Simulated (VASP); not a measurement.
# CaO (rocksalt type) (Fm-3m) in VASP: a series of runs

The runs below take CaO (rocksalt type) through electric field gradients, with PBE.

All numbers are computed with VASP 6.6.1; they aren't measurements. Logs are shortened: lines on timing, memory, paths and dates and some standing lists are left out, and cuts for length are marked.

### Step 1. The cell of the first run

Symmetry: Fm-3m, No. 225, cubic system. The conventional cell has a = 4.733 Å, b = 4.733 Å, c = 4.733 Å, α = 90.00°, β = 90.00°, γ = 90.00°. Within 3.1 Å of Ca (site symmetry m-3m) lie 6 O at 2.37 Å. Within 3.1 Å of O (site symmetry m-3m) lie 6 Ca at 2.37 Å.

### Step 2. Electric field gradients, PBE (13.25 Å³/atom)

Contents of INCAR:

```
SYSTEM = CaO
PREC = Accurate
ENCUT = 520
EDIFF = 1E-8
ISMEAR = -1
SIGMA = 0.05
LREAL = .False.
LASPH = .True.
NELM = 100
ALGO = Normal
ISIF = 2
LWAVE = .False.
LCHARG = .False.
GGA = PE
LEFG = .True.
NBANDS = 15
```

Contents of KPOINTS:

```
Automatic mesh
0
Gamma
  12 12 12
  0 0 0
```

Contents of POSCAR:

```
CaO
1.0
    0.0000000000      2.3663800312      2.3663800312
    2.3663800312      0.0000000000      2.3663800312
    2.3663800312      2.3663800312      0.0000000000
Ca O
1 1
Direct
    0.0000000000      0.0000000000      0.0000000000
    0.5000000000      0.5000000000      0.5000000000
```

Potentials or basis: VASP PAW PBE potentials, release 64 (Ca_sv, O).

On the command line:

```
cat potpaw_PBE.64/Ca_sv/POTCAR potpaw_PBE.64/O/POTCAR > POTCAR
mpirun -np 1 vasp_std > vasp.out
```

OUTCAR:

```text
SYSTEM = CaO
   PREC = Accurate
   ENCUT = 520
   EDIFF = 1E-8
   ISMEAR = -1
   LREAL = .False.
   LASPH = .True.
   NELM = 100
   ISIF = 2
   GGA = PE

 ion  position               nearest neighbor table
   1  0.000  0.000  0.000-   2 2.37   2 2.37   2 2.37   2 2.37   2 2.37   2 2.37
   2  0.500  0.500  0.500-   1 2.37   1 2.37   1 2.37   1 2.37   1 2.37   1 2.37

  LATTYP: Found a face centered cubic cell.
 ALAT       =     4.7327600624

  Lattice vectors:

 A1 = (   0.0000000000,   2.3663800312,   2.3663800312)
 A2 = (   2.3663800312,   0.0000000000,   2.3663800312)
 A3 = (   2.3663800312,   2.3663800312,   0.0000000000)

Analysis of symmetry for initial positions (statically):
=====================================================================
 Subroutine PRICEL returns:
 Original cell was already a primitive cell.

 Routine SETGRP: Setting up the symmetry group for a
 face centered cubic supercell.

 Subroutine GETGRP returns: Found 48 space group operations
 (whereof 48 operations were pure point group operations)
 out of a pool of 48 trial point group operations.

The static configuration has the point symmetry O_h .

Analysis of symmetry for dynamics (positions and initial velocities):
=====================================================================
 Subroutine PRICEL returns:
 Original cell was already a primitive cell.

 Routine SETGRP: Setting up the symmetry group for a
 face centered cubic supercell.

 Subroutine GETGRP returns: Found 48 space group operations
 (whereof 48 operations were pure point group operations)
 out of a pool of 48 trial point group operations.

The dynamic configuration has the point symmetry O_h .

 Subroutine INISYM returns: Found 48 space group operations
 (whereof 48 operations are pure point group operations),
 and found     1 'primitive' translations

----------------------------------------------------------------------------------------

                                     Primitive cell

  volume of cell :      26.5023

  direct lattice vectors                    reciprocal lattice vectors
     0.000000000  2.366380031  2.366380031    -0.211293196  0.211293196  0.211293196
     2.366380031  0.000000000  2.366380031     0.211293196 -0.211293196  0.211293196
     2.366380031  2.366380031  0.000000000     0.211293196  0.211293196 -0.211293196

  length of vectors
     3.346566734  3.346566734  3.346566734     0.365970551  0.365970551  0.365970551

  position of ions in fractional coordinates (direct lattice)
     0.000000000  0.000000000  0.000000000
     0.500000000  0.500000000  0.500000000

  ion indices of the primitive-cell ions
   primitive index   ion index
                 1           1
                 2           2

----------------------------------------------------------------------------------------

 KPOINTS: Automatic mesh

Automatic generation of k-mesh.
 Grid dimensions read from file:
 generate k-points for:   12   12   12

 Generating k-lattice:

  Cartesian coordinates                     Fractional coordinates (reciprocal lattice)
    -0.017607766  0.017607766  0.017607766     0.083333333  0.000000000  0.000000000
     0.017607766 -0.017607766  0.017607766     0.000000000  0.083333333  0.000000000
     0.017607766  0.017607766 -0.017607766     0.000000000  0.000000000  0.083333333

  Length of vectors
     0.030497546  0.030497546  0.030497546

  Shift w.r.t. Gamma in fractional coordinates (k-lattice)
     0.000000000  0.000000000  0.000000000

 Subroutine IBZKPT returns following result:
 ===========================================

 Found     72 irreducible k-points:

 Following reciprocal coordinates:
            Coordinates               Weight
  0.000000  0.000000  0.000000      1.000000
  0.083333  0.000000  0.000000      8.000000
  0.166667  0.000000  0.000000      8.000000
  0.250000  0.000000  0.000000      8.000000
  0.333333  0.000000  0.000000      8.000000
  0.416667  0.000000  0.000000      8.000000
[... 16 lines left out ...]
  0.500000  0.166667  0.000000     24.000000
 -0.416667  0.166667  0.000000     24.000000
 [... further k-points ...]
   k-points           NKPTS =     72   k-points in BZ     NKDIM =     72   number of bands    NBANDS=     15
   number of dos      NEDOS =    301   number of ions     NIONS =      2
   total plane-waves  NPLWV =  21952
   dimension x,y,z NGX =    28 NGY =   28 NGZ =   28
   dimension x,y,z NGXF=    56 NGYF=   56 NGZF=   56
   ions per type =               1   1
   NGX,Y,Z   is equivalent  to a cutoff of  13.91, 13.91, 13.91 a.u.
   NGXF,Y,Z  is equivalent  to a cutoff of  27.82, 27.82, 27.82 a.u.
 SYSTEM =  CaO
   PREC   = accura    normal or accurate (medium, high low for compatibility)
   ISTART =      0    job   : 0-new  1-cont  2-samecut
   ICHARG =      2    charge: 1-file 2-atom 10-const
   ISPIN  =      1    spin polarized calculation?
   LNONCOLLINEAR =      F non collinear calculations
   LSORBIT =      F    spin-orbit coupling
   LASPH  =      T    aspherical Exc in radial PAW
   ENCUT  =  520.0 eV  38.22 Ry    6.18 a.u.   6.22  6.22  6.22*2*pi/ulx,y,z
   NELM   =    100;   NELMIN=  2; NELMDL= -5     # of ELM steps
   EDIFF  = 0.1E-07   stopping-criterion for ELM
   LREAL  =      F    real-space projection
   EDIFFG = 0.1E-06   stopping-criterion for IOM
   NSW    =      0    number of steps for IOM
   IBRION =     -1    ionic relax: 0-MD 1-quasi-New 2-CG
   NFREE  =      0    steps in history (QN), initial steepest desc. (CG)
   ISIF   =      2    stress and relaxation
   ISYM   =      2    0-nonsym 1-usesym 2-fastsym
   POTIM  = 0.5000    time-step for ionic-motion
   TEBEG  =    0.0;   TEEND  =   0.0 temperature during run
   PSTRESS=    0.0 pullay stress
   NELECT =      16.0000    total number of electrons
   NUPDOWN=      -1.0000    fix difference up-down
   EMIN   =  10.00;   EMAX   =-10.00  energy-range for DOS
   EFERMI =   0.00;   METHOD = LEGACY
   ISMEAR =    -1;   SIGMA  =   0.05  broadening in eV -4-tet -1-fermi 0-gaus
   EFERMI_NEDOS =   21; number of points for ismear=-14 and -15
   IALGO  =     38    algorithm
   IMIX   =      4    mixing-type and parameters
     AMIX     =   0.40;   BMIX     =  1.00
     AMIX_MAG =   1.60;   BMIX_MAG =  1.00
  volume/ion in A,a.u.               =      13.25        89.42
  Fermi-wavevector in a.u.,A,eV,Ry     =   1.383631  2.614684 26.047472  1.914435
  Thomas-Fermi vector in A             =   2.508211
   LORBIT       =      0    0 simple, 1 ext, 2 COOP (PROOUT), +10 PAW based schemes
   GGA     = PE    functional components
   LHFCALC =     F    Hartree Fock is set to
   AEXX    =    0.0000 exact exchange contribution
   IVDW    =     0    specifies the selected vdW correction
   LEPSILON=     F    determine dielectric tensor
   LRPA    =     F    only Hartree local field effects (RPA)
 non-spin polarized calculation
  energy-cutoff  :      520.00
  volume of cell :       26.50
 maximum number of plane-waves:       725
 NGX is ok and might be reduce to    28
   NGX = 13   NGY = 13   NGZ = 13

 number of electron      15.9999998 magnetization

 Free energy of the ion-electron system (eV)
  ---------------------------------------------------
  ext. energy  EPLUGINS =         0.00000000
  ---------------------------------------------------
  free energy    TOTEN  =       -12.75993060 eV

  energy without entropy =      -12.75993060  energy(sigma->0) =      -12.75993060

 E-fermi :   3.5919     XC(G=0): -10.7036

 val. band max:        2.6198359849   @ k =   0.0000   0.0000   0.0000
 cond. band min:       6.2365370381   @ k =   0.5000   0.5000   0.0000
 fundamental gap:      3.6167010532
 Fermi energy:         3.5919073804

 k-point     1 :       0.0000    0.0000    0.0000
  band No.  band energies     occupation
      1     -34.8319      2.00000
      2     -15.5588      2.00000
      3     -15.5588      2.00000
      4     -15.5588      2.00000
      5     -13.0036      2.00000
      6       2.6198      2.00000
      7       2.6198      2.00000
      8       2.6198      2.00000
      9       7.7196      0.00000
     10       8.9562      0.00000
     11       8.9562      0.00000
     12       8.9562      0.00000
     13      10.5424      0.00000
     14      10.5424      0.00000
     15      17.9832      0.00000
[... 397 lines left out ...]
 k-point    24 :      -0.4167    0.1667    0.0000
  band No.  band energies     occupation
      1     -34.6937      2.00000
      2     -16.7280      2.00000
      3     -15.7778      2.00000
      4     -15.6495      2.00000
      5     -11.8112      2.00000
      6       0.2576      2.00000
      7       1.4142      2.00000
      8       1.4332      2.00000
      9       9.6993      0.00000
     10      10.0465      0.00000
     11      11.2723      0.00000
     12      12.0172      0.00000
     13      13.3509      0.00000
     14      14.3384      0.00000
     15      17.2351      0.00000

 [... further k-points ...]
[... 5 lines left out ...]
  --------------------------------------------------------------------------------------
  -------------------------------------------------------------------------------------
  Total        1.3478295      1.3478295      1.3478295     -0.0000000     -0.0000000      0.0000000
  in kB       81.4820726     81.4820726     81.4820726     -0.0000000     -0.0000000      0.0000000
  external PRESSURE =      81.4820726 kB  Pullay stress =       0.0000000 kB

 VOLUME and BASIS-vectors are now :
 -----------------------------------------------------------------------------
  energy-cutoff  :      520.00
  volume of cell :       26.50
      direct lattice vectors                 reciprocal lattice vectors
     0.000000000  2.366380031  2.366380031    -0.211293196  0.211293196  0.211293196
     2.366380031  0.000000000  2.366380031     0.211293196 -0.211293196  0.211293196
     2.366380031  2.366380031  0.000000000     0.211293196  0.211293196 -0.211293196

 POSITION                                       TOTAL-FORCE (eV/Angst)
 -----------------------------------------------------------------------------------
      0.00000      0.00000      0.00000        -0.000000     -0.000000     -0.000000
      2.36638      2.36638      2.36638         0.000000      0.000000      0.000000
 -----------------------------------------------------------------------------------
    total drift:                                0.000000      0.000000      0.000000

  FREE ENERGIE OF THE ION-ELECTRON SYSTEM (eV)
  ---------------------------------------------------
  free  energy   TOTEN  =       -12.7599305969 eV

  energy  without entropy=      -12.7599305968  energy(sigma->0) =      -12.75993060

 Electric field gradients (V/A^2)
---------------------------------------------------------------------
 ion       V_xx      V_yy      V_zz      V_xy      V_xz      V_yz
---------------------------------------------------------------------
   1       0.000    -0.000     0.000     0.000     0.000     0.000
   2      -0.000    -0.000    -0.000     0.000     0.000     0.000
---------------------------------------------------------------------

 Electric field gradients after diagonalization (V/A^2)
 (convention: |V_zz| > |V_xx| > |V_yy|)
----------------------------------------------------------------------
 ion       V_xx      V_yy      V_zz     asymmetry (V_yy - V_xx)/ V_zz
----------------------------------------------------------------------
   1      -0.000    -0.000     0.001       0.000
   2      -0.000    -0.000     0.000       0.000
----------------------------------------------------------------------

           NMR quadrupolar parameters

 Cq : quadrupolar parameter    Cq=e*Q*V_zz/h
 eta: asymmetry parameters     (V_yy - V_xx)/ V_zz
 Q  : nuclear electric quadrupole moment in mb (millibarn)
----------------------------------------------------------------------
 ion       Cq(MHz)       eta       Q (mb)
----------------------------------------------------------------------
   1       0.000       0.000       1.000
   2       0.000       0.000       1.000
----------------------------------------------------------------------
```

Run time: 68 s. Hardware: 1 thread of Intel Xeon 8259CL, shared host; peak memory 0.18 GiB.

Results:

```yaml
Free_energy: -12.7599 eV
Pressure: 8.1 GPa
Band_gap_on_the_k_mesh: 3.62 eV (least direct gap 3.98 eV)
Largest_electric_field_gradient_by_atom: under 0.05 V/Å² on every atom
```

Levels at points of the mesh, in eV from the valence-band top:
| k point | band 5 | band 6 | band 7 | band 8 | band 9 | band 10 | band 11 | band 12 |
| --- | --- | --- | --- | --- | --- | --- | --- | --- |
| (0.00, 0.00, 0.00) | -15.62 | 0.00 | 0.00 | 0.00 | 5.10 | 6.34 | 6.34 | 6.34 |
| (0.50, 0.00, 0.00) | -14.22 | -2.75 | -1.30 | -1.30 | 7.27 | 8.61 | 8.61 | 8.87 |
| (0.50, 0.50, 0.00) | -15.39 | -1.28 | -0.36 | -0.36 | 3.62 | 8.39 | 9.16 | 9.85 |

Caveat: the cell stands under pressure.

### Step 3. Electric field gradients, PBE (13.81 Å³/atom)

This run uses another cell than the first one, of 13.81 Å³/atom.

Contents of INCAR:

```
SYSTEM = CaO
ALGO     = Normal         ! electronic algorithm
EDIFF    = 1E-8           ! SCF threshold, eV
ENCUT    = 520            ! plane-wave cutoff, eV
GGA      = PE             ! functional
ISIF     = 2              ! what is computed and relaxed
ISMEAR   = -1             ! smearing method
LASPH    = .True.         ! aspherical terms in the spheres
LCHARG   = .False.        ! write CHGCAR
LEFG     = .True.       
LREAL    = .False.        ! projectors in reciprocal space
LWAVE    = .False.        ! write WAVECAR
NBANDS   = 15             ! bands
NELM     = 80             ! most SCF steps
PREC     = Accurate       ! precision mode
SIGMA    = 0.05           ! smearing width, eV
```

Contents of KPOINTS:

```
k-points
0
Gamma
  12 12 12
  0 0 0
```

Contents of POSCAR:

```
CaO
1.0
    0.0000000000      2.3990552534      2.3990552534
    2.3990552534      0.0000000000      2.3990552534
    2.3990552534      2.3990552534      0.0000000000
Ca O
1 1
Direct
    0.0000000000      0.0000000000      0.0000000000
    0.5000000000      0.5000000000      0.5000000000
```

Potentials or basis: VASP PAW PBE potentials, release 64 (Ca_sv, O).

On the command line:

```
cat potpaw_PBE.64/Ca_sv/POTCAR potpaw_PBE.64/O/POTCAR > POTCAR
mpirun -np 1 vasp_std > vasp.out
```

OUTCAR:

```text
SYSTEM = CaO
   EDIFF = 1E-8
   ENCUT = 520
   GGA = PE
   ISIF = 2
   ISMEAR = -1
   LASPH = .True.
   LREAL = .False.
   NELM = 80
   PREC = Accurate

 ion  position               nearest neighbor table
   1  0.000  0.000  0.000-   2 2.40   2 2.40   2 2.40   2 2.40   2 2.40   2 2.40
   2  0.500  0.500  0.500-   1 2.40   1 2.40   1 2.40   1 2.40   1 2.40   1 2.40

  LATTYP: Found a face centered cubic cell.
 ALAT       =     4.7981105068

  Lattice vectors:

 A1 = (   0.0000000000,   2.3990552534,   2.3990552534)
 A2 = (   2.3990552534,   0.0000000000,   2.3990552534)
 A3 = (   2.3990552534,   2.3990552534,   0.0000000000)

Analysis of symmetry for initial positions (statically):
=====================================================================
 Subroutine PRICEL returns:
 Original cell was already a primitive cell.

 Routine SETGRP: Setting up the symmetry group for a
 face centered cubic supercell.

[... 621 lines left out ...]
      direct lattice vectors                 reciprocal lattice vectors
     0.000000000  2.399055253  2.399055253    -0.208415375  0.208415375  0.208415375
     2.399055253  0.000000000  2.399055253     0.208415375 -0.208415375  0.208415375
     2.399055253  2.399055253  0.000000000     0.208415375  0.208415375 -0.208415375

 POSITION                                       TOTAL-FORCE (eV/Angst)
 -----------------------------------------------------------------------------------
      0.00000      0.00000      0.00000        -0.000000     -0.000000      0.000000
      2.39906      2.39906      2.39906         0.000000      0.000000     -0.000000
 -----------------------------------------------------------------------------------
    total drift:                                0.000000      0.000000      0.000000

  FREE ENERGIE OF THE ION-ELECTRON SYSTEM (eV)
  ---------------------------------------------------
  free  energy   TOTEN  =       -12.7987457840 eV

  energy  without entropy=      -12.7987457840  energy(sigma->0) =      -12.79874578

 Electric field gradients (V/A^2)
---------------------------------------------------------------------
 ion       V_xx      V_yy      V_zz      V_xy      V_xz      V_yz
---------------------------------------------------------------------
   1       0.000     0.000    -0.000     0.000     0.000     0.000
   2       0.000     0.000     0.000    -0.001    -0.001    -0.001
---------------------------------------------------------------------

 Electric field gradients after diagonalization (V/A^2)
 (convention: |V_zz| > |V_xx| > |V_yy|)
----------------------------------------------------------------------
 ion       V_xx      V_yy      V_zz     asymmetry (V_yy - V_xx)/ V_zz
----------------------------------------------------------------------
   1      -0.000    -0.000     0.001       0.000
   2       0.001     0.001    -0.002       0.000
----------------------------------------------------------------------

           NMR quadrupolar parameters

 Cq : quadrupolar parameter    Cq=e*Q*V_zz/h
 eta: asymmetry parameters     (V_yy - V_xx)/ V_zz
 Q  : nuclear electric quadrupole moment in mb (millibarn)
----------------------------------------------------------------------
 ion       Cq(MHz)       eta       Q (mb)
----------------------------------------------------------------------
   1       0.000       0.000       1.000
   2      -0.000       0.000       1.000
----------------------------------------------------------------------
```

OSZICAR:

```text
N       E                     dE             d eps       ncg     rms          rms(c)
DAV:   1     0.123773813956E+03    0.12377E+03   -0.83734E+03  2168   0.109E+03
DAV:   2    -0.927979663372E+01   -0.13305E+03   -0.12383E+03  2653   0.292E+02
DAV:   3    -0.143798981466E+02   -0.51001E+01   -0.50666E+01  2588   0.588E+01
DAV:   4    -0.145098419418E+02   -0.12994E+00   -0.12986E+00  3068   0.854E+00
DAV:   5    -0.145111386174E+02   -0.12967E-02   -0.12967E-02  2533   0.787E-01    0.857E+00
DAV:   6    -0.128744322226E+02    0.16367E+01   -0.50822E+00  2420   0.221E+01    0.357E+00
DAV:   7    -0.128021395359E+02    0.72293E-01   -0.40491E-01  2420   0.660E+00    0.180E+00
DAV:   8    -0.127996348429E+02    0.25047E-02   -0.75142E-02  2783   0.296E+00    0.420E-01
DAV:   9    -0.127981163985E+02    0.15184E-02   -0.45865E-03  2202   0.568E-01    0.109E-01
DAV:  10    -0.127987694159E+02   -0.65302E-03   -0.72680E-04  2651   0.243E-01    0.415E-02
DAV:  11    -0.127987459759E+02    0.23440E-04   -0.48896E-05  2560   0.828E-02    0.702E-03
DAV:  12    -0.127987456749E+02    0.30101E-06   -0.71914E-06  2531   0.240E-02    0.297E-03
DAV:  13    -0.127987457886E+02   -0.11372E-06   -0.23660E-07  2714   0.478E-03    0.387E-04
DAV:  14    -0.127987458070E+02   -0.18412E-07   -0.28227E-08  2540   0.154E-03    0.155E-04
DAV:  15    -0.127987457904E+02    0.16636E-07   -0.24716E-09  1521   0.490E-04    0.199E-04
DAV:  16    -0.127987457840E+02    0.63567E-08   -0.16242E-09  1199   0.405E-04
   1 F= -.12798746E+02 E0= -.12798746E+02  d E =-.225385E-10
```

It took 76 s on 1 thread of Intel Xeon 8259CL, shared host; peak memory 0.18 GiB.

What came out:

```
Free energy                             : -12.7987 eV
Pressure                                : 2.9 GPa
Band gap on the k mesh                  : 3.63 eV (least direct gap 4.01 eV)
Largest electric field gradient by atom : under 0.05 V/Å² on every atom
```

Levels at points of the mesh, in eV from the valence-band top:
```csv
k point,band 4,band 5,band 6,band 7,band 8,band 9,band 10,band 11,band 12,band 13
"(0.00, 0.00, 0.00)",-18.38,-15.54,0.00,0.00,0.00,4.76,6.24,6.24,6.24,7.75
"(0.50, 0.00, 0.00)",-18.43,-14.32,-2.65,-1.21,-1.21,7.07,8.38,8.38,8.54,10.47
"(0.50, 0.50, 0.00)",-18.61,-15.30,-1.30,-0.37,-0.37,3.63,8.08,8.92,9.57,9.57
```

A k mesh can miss the band edges.
